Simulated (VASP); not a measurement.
# Sc3Ti4O (P6/mmm) in VASP: single point with PBE

Aim: the single point of Sc3Ti4O with PBE.

Everything below comes from runs of VASP 6.6.1. Logs are shortened: lines on timing, memory, paths and dates and some standing lists are left out, and cuts for length are marked.

### Step 1. The cell of the first run

It takes space group P6/mmm (No. 191, hexagonal). Conventional cell: a = 5.751 Å, b = 5.751 Å, c = 5.213 Å, α = 90.00°, β = 90.00°, γ = 120.00°. Sc (site symmetry mmm) has 4 Ti at 2.61 to 2.88 Å and 4 Sc at 2.88 Å within 3.4 Å. Within 3.4 Å of Ti (site symmetry mmm) lie 2 Sc at 2.61 Å and 4 Ti at 2.88 Å and 2 O at 2.88 Å. Ti (site symmetry 6/mmm) has 2 O at 2.61 Å and 6 Sc at 2.88 Å within 3.4 Å. Within 3.4 Å of O (site symmetry 6/mmm) lie 8 Ti at 2.61 to 2.88 Å.

The cell was generated, and may not be a known phase.

### Step 2. Single point, PBE, collinear spin

INCAR reads:

```
SYSTEM = Sc3Ti4O
PREC = Accurate
ENCUT = 600
EDIFF = 1E-6
ISMEAR = 0
SIGMA = 0.2
LREAL = .FALSE.
LASPH = .TRUE.
NELM = 200
ALGO = Normal
ISIF = 2
LWAVE = .FALSE.
LCHARG = .FALSE.
ISPIN = 2
MAGMOM = 0 0 0 1 1 1 1 0
LORBIT = 11
LMAXMIX = 4
GGA = PE
NBANDS = 58
GGA_COMPAT = .FALSE.
```

KPOINTS reads:

```
regular mesh
0
G
  3 3 4
  0 0 0
```

POSCAR reads:

```
Sc3Ti4O
1.0
    5.7513479396     -0.0000000028      0.0000000000
   -2.8756739674      4.9808134231      0.0000000000
    0.0000000000      0.0000000000      5.2127912612
Sc Ti O
3 4 1
Direct
    0.5000000000      0.0000000000      0.5000000000
    0.0000000000      0.5000000000      0.5000000000
    0.5000000000      0.5000000000      0.5000000000
    0.5000000000      0.0000000000      0.0000000000
    0.0000000000      0.5000000000      0.0000000000
    0.5000000000      0.5000000000      0.0000000000
    0.0000000000      0.0000000000      0.5000000000
    0.0000000000      0.0000000000      0.0000000000
```

Potentials or basis: VASP PAW PBE potentials, release 64 (Sc_sv, Ti_sv, O).

On the command line:

```
$ cat potpaw_PBE.64/Sc_sv/POTCAR potpaw_PBE.64/Ti_sv/POTCAR potpaw_PBE.64/O/POTCAR > POTCAR
$ mpirun -np 1 vasp_std > vasp.out
```

OUTCAR:

```text
SYSTEM = Sc3Ti4O
   PREC = Accurate
   ENCUT = 600
   EDIFF = 1E-6
   ISMEAR = 0
   LREAL = .FALSE.
   LASPH = .TRUE.
   NELM = 200
   ISIF = 2
   ISPIN = 2
   LORBIT = 11
   GGA = PE

 ion  position               nearest neighbor table
   1  0.500  0.000  0.500-   4 2.61   4 2.61   2 2.88   2 2.88   7 2.88   7 2.88   3 2.88   3 2.88

   2  0.000  0.500  0.500-   5 2.61   5 2.61   1 2.88   1 2.88   3 2.88   3 2.88   7 2.88   7 2.88

   3  0.500  0.500  0.500-   6 2.61   6 2.61   7 2.88   7 2.88   2 2.88   2 2.88   1 2.88   1 2.88

   4  0.500  0.000  0.000-   1 2.61   1 2.61   5 2.88   5 2.88   6 2.88   6 2.88
   5  0.000  0.500  0.000-   2 2.61   2 2.61   4 2.88   4 2.88   6 2.88   6 2.88
   6  0.500  0.500  0.000-   3 2.61   3 2.61   5 2.88   5 2.88   4 2.88   4 2.88
   7  0.000  0.000  0.500-   3 2.88   3 2.88   1 2.88   1 2.88   2 2.88   2 2.88
   8  0.000  0.000  0.000-

  LATTYP: Found a hexagonal cell.
 ALAT       =     5.7513479396
 C/A-ratio  =     0.9063599205

  Lattice vectors:

 A1 = (   5.7513479396,  -0.0000000028,   0.0000000000)
 A2 = (  -2.8756739674,   4.9808134231,   0.0000000000)
 A3 = (   0.0000000000,   0.0000000000,   5.2127912612)

Analysis of symmetry for initial positions (statically):
=====================================================================
 Subroutine PRICEL returns:
 Original cell was already a primitive cell.

 Routine SETGRP: Setting up the symmetry group for a
 hexagonal supercell.

 Subroutine GETGRP returns: Found 24 space group operations
 (whereof 24 operations were pure point group operations)
 out of a pool of 24 trial point group operations.

The static configuration has the point symmetry D_6h.

Analysis of symmetry for dynamics (positions and initial velocities):
=====================================================================
 Subroutine PRICEL returns:
 Original cell was already a primitive cell.

 Routine SETGRP: Setting up the symmetry group for a
 hexagonal supercell.

 Subroutine GETGRP returns: Found 24 space group operations
 (whereof 24 operations were pure point group operations)
 out of a pool of 24 trial point group operations.

The dynamic configuration has the point symmetry D_6h.

Analysis of structural, dynamic, and magnetic symmetry:
=====================================================================
 Subroutine PRICEL returns:
 Original cell was already a primitive cell.

 Routine SETGRP: Setting up the symmetry group for a
 hexagonal supercell.

 Subroutine GETGRP returns: Found 24 space group operations
 (whereof 24 operations were pure point group operations)
 out of a pool of 24 trial point group operations.

The overall configuration has the point symmetry D_6h.

 Subroutine INISYM returns: Found 24 space group operations
 (whereof 24 operations are pure point group operations),
 and found     1 'primitive' translations

----------------------------------------------------------------------------------------

                                     Primitive cell

  volume of cell :     149.3277

  direct lattice vectors                    reciprocal lattice vectors
     5.751347940 -0.000000003  0.000000000     0.173872284  0.100385210  0.000000000
    -2.875673967  4.980813423  0.000000000     0.000000000  0.200770419  0.000000000
     0.000000000  0.000000000  5.212791261     0.000000000  0.000000000  0.191835803

  length of vectors
     5.751347940  5.751347940  5.212791261     0.200770419  0.200770419  0.191835803

  position of ions in fractional coordinates (direct lattice)
     0.500000000  0.000000000  0.500000000
     0.000000000  0.500000000  0.500000000
     0.500000000  0.500000000  0.500000000
     0.500000000  0.000000000  0.000000000
     0.000000000  0.500000000  0.000000000
     0.500000000  0.500000000  0.000000000
     0.000000000  0.000000000  0.500000000
     0.000000000  0.000000000  0.000000000

  ion indices of the primitive-cell ions
   primitive index   ion index
                 1           1
                 2           2
                 3           3
[... 44 lines left out ...]
   number of dos      NEDOS =    301   number of ions     NIONS =      8
   total plane-waves  NPLWV =  96768
   dimension x,y,z NGX =    48 NGY =   48 NGZ =   42
   dimension x,y,z NGXF=    96 NGYF=   96 NGZF=   84
   ions per type =               3   4   1
   NGX,Y,Z   is equivalent  to a cutoff of  13.87, 13.87, 13.39 a.u.
   NGXF,Y,Z  is equivalent  to a cutoff of  27.75, 27.75, 26.79 a.u.
 SYSTEM =  Sc3Ti4O
   PREC   = accura    normal or accurate (medium, high low for compatibility)
   ISTART =      0    job   : 0-new  1-cont  2-samecut
   ICHARG =      2    charge: 1-file 2-atom 10-const
   ISPIN  =      2    spin polarized calculation?
   LNONCOLLINEAR =      F non collinear calculations
   LSORBIT =      F    spin-orbit coupling
   LASPH  =      T    aspherical Exc in radial PAW
   ENCUT  =  600.0 eV  44.10 Ry    6.64 a.u.  11.49 11.49 10.41*2*pi/ulx,y,z
   NELM   =    200;   NELMIN=  2; NELMDL= -5     # of ELM steps
   EDIFF  = 0.1E-05   stopping-criterion for ELM
   LREAL  =      F    real-space projection
   EDIFFG = 0.1E-04   stopping-criterion for IOM
   NSW    =      0    number of steps for IOM
   IBRION =     -1    ionic relax: 0-MD 1-quasi-New 2-CG
   NFREE  =      0    steps in history (QN), initial steepest desc. (CG)
   ISIF   =      2    stress and relaxation
   ISYM   =      2    0-nonsym 1-usesym 2-fastsym
   POTIM  = 0.5000    time-step for ionic-motion
   TEBEG  =    0.0;   TEEND  =   0.0 temperature during run
   PSTRESS=    0.0 pullay stress
   NELECT =      87.0000    total number of electrons
   NUPDOWN=      -1.0000    fix difference up-down
   EMIN   =  10.00;   EMAX   =-10.00  energy-range for DOS
   EFERMI =   0.00;   METHOD = LEGACY
   ISMEAR =     0;   SIGMA  =   0.20  broadening in eV -4-tet -1-fermi 0-gaus
   EFERMI_NEDOS =   21; number of points for ismear=-14 and -15
   IALGO  =     38    algorithm
   IMIX   =      4    mixing-type and parameters
     AMIX     =   0.40;   BMIX     =  1.00
     AMIX_MAG =   1.60;   BMIX_MAG =  1.00
  volume/ion in A,a.u.               =      18.67       125.96
  Fermi-wavevector in a.u.,A,eV,Ry     =   1.367313  2.583846 25.436689  1.869544
  Thomas-Fermi vector in A             =   2.493376
   LORBIT       =     11    0 simple, 1 ext, 2 COOP (PROOUT), +10 PAW based schemes
   GGA     = PE    functional components
   LHFCALC =     F    Hartree Fock is set to
   AEXX    =    0.0000 exact exchange contribution
   IVDW    =     0    specifies the selected vdW correction
   LEPSILON=     F    determine dielectric tensor
   LRPA    =     F    only Hartree local field effects (RPA)
 spin polarized calculation
 Gauss-broadening in eV      SIGMA  =   0.20
  energy-cutoff  :      600.00
  volume of cell :      149.33
 maximum number of plane-waves:      5025
 NGX is ok and might be reduce to    48

 number of electron      86.9999997 magnetization       4.3225957

 Free energy of the ion-electron system (eV)
  ---------------------------------------------------
  ext. energy  EPLUGINS =         0.00000000
  ---------------------------------------------------
  free energy    TOTEN  =       -51.37245550 eV

  energy without entropy =      -51.18095467  energy(sigma->0) =      -51.27670508

 E-fermi :   5.7901     XC(G=0): -10.6956

 val. band max:        5.7751037527   @ k =   0.3333   0.0000   0.0000
 cond. band min:       5.7929082053   @ k =   0.3333   0.0000   0.5000
 fundamental gap:      0.0178044526
 Fermi energy:         5.7901044147

 spin component 1

 k-point     1 :       0.0000    0.0000    0.0000
  band No.  band energies     occupation
      1     -51.4283      1.00000
      2     -51.3592      1.00000
      3     -51.3592      1.00000
      4     -51.3499      1.00000
      5     -42.9685      1.00000
      6     -42.8342      1.00000
[... 511 lines left out ...]
     54       7.0407      0.00000
     55       7.3624      0.00000
 Fermi energy:         5.7901044147

 spin component 2

 k-point     1 :       0.0000    0.0000    0.0000
  band No.  band energies     occupation
      1     -51.1363      1.00000
      2     -50.6135      1.00000
      3     -50.5467      1.00000
      4     -50.5467      1.00000
      5     -42.8672      1.00000
      6     -42.7326      1.00000
[... 511 lines left out ...]
     54       7.7423      0.00000
     55       7.7553      0.00000
 [bands above 55 left out]

------------------------ aborting loop because EDIFF is reached ----------------------------------------

  FORCE on cell =-STRESS in cart. coord.  units (eV):
  Direction    XX          YY          ZZ          XY          YZ          ZX
  --------------------------------------------------------------------------------------
  -------------------------------------------------------------------------------------
  Total       -0.0227333     -0.0227333      0.4125871      0.0000000      0.0000000      0.0000000
  in kB       -0.2439115     -0.2439115      4.4267603      0.0000000      0.0000000      0.0000000
  external PRESSURE =       1.3129791 kB  Pullay stress =       0.0000000 kB

 VOLUME and BASIS-vectors are now :
 -----------------------------------------------------------------------------
  energy-cutoff  :      600.00
  volume of cell :      149.33
      direct lattice vectors                 reciprocal lattice vectors
     5.751347940 -0.000000003  0.000000000     0.173872284  0.100385210  0.000000000
    -2.875673967  4.980813423  0.000000000     0.000000000  0.200770419  0.000000000
     0.000000000  0.000000000  5.212791261     0.000000000  0.000000000  0.191835803

 POSITION                                       TOTAL-FORCE (eV/Angst)
 -----------------------------------------------------------------------------------
      2.87567     -0.00000      2.60640        -0.000000      0.000000      0.000000
     -1.43784      2.49041      2.60640        -0.000000      0.000000      0.000000
      1.43784      2.49041      2.60640         0.000000      0.000000      0.000000
      2.87567     -0.00000      0.00000        -0.000000      0.000000      0.000000
     -1.43784      2.49041      0.00000        -0.000000      0.000000      0.000000
      1.43784      2.49041      0.00000         0.000000      0.000000      0.000000
      0.00000      0.00000      2.60640        -0.000000      0.000000      0.000000
      0.00000      0.00000      0.00000        -0.000000      0.000000      0.000000
 -----------------------------------------------------------------------------------
    total drift:                               -0.000000      0.000000      0.000000

  FREE ENERGIE OF THE ION-ELECTRON SYSTEM (eV)
  ---------------------------------------------------
  free  energy   TOTEN  =       -51.3724555019 eV

  energy  without entropy=      -51.1809546651  energy(sigma->0) =      -51.27670508

 total charge

# of ion       s       p       d       tot
------------------------------------------
    1        2.323   6.130   1.308   9.762
    2        2.323   6.130   1.308   9.762
    3        2.323   6.130   1.308   9.762
    4        2.212   6.051   1.969  10.232
    5        2.212   6.051   1.969  10.232
    6        2.212   6.051   1.969  10.232
    7        2.219   6.027   1.904  10.149
    8        1.593   3.163   0.000   4.756
--------------------------------------------------
tot         17.418  45.731  11.736  74.885

 magnetization (x)

# of ion       s       p       d       tot
------------------------------------------
    1        0.009   0.021   0.125   0.155
    2        0.009   0.021   0.125   0.155
    3        0.009   0.021   0.125   0.155
    4        0.027   0.029   0.848   0.903
    5        0.027   0.029   0.848   0.903
    6        0.027   0.029   0.848   0.903
    7        0.002   0.001   0.227   0.230
    8        0.002  -0.011   0.000  -0.009
--------------------------------------------------
tot          0.112   0.139   3.144   3.395
```

Run time: 7.5 min. Hardware: 1 thread of Oxide Virtual Turin-like, shared host; peak memory 0.42 GiB.

What came out:

| Quantity | Value |
| --- | --- |
| Free energy | -51.3725 eV |
| Pressure | 0.1 GPa |
| Net moment | 4.32 μB per cell |
| Site moments | Sc +0.15; Ti +0.90, +0.23 (each value once); O -0.01 μB |
| Valence electrons inside the program's atomic spheres | Sc 9.76; Ti 10.23, 10.15 (each value once); O 4.76 |

Caveat: the k points lie up to 0.42 Å⁻¹ apart.
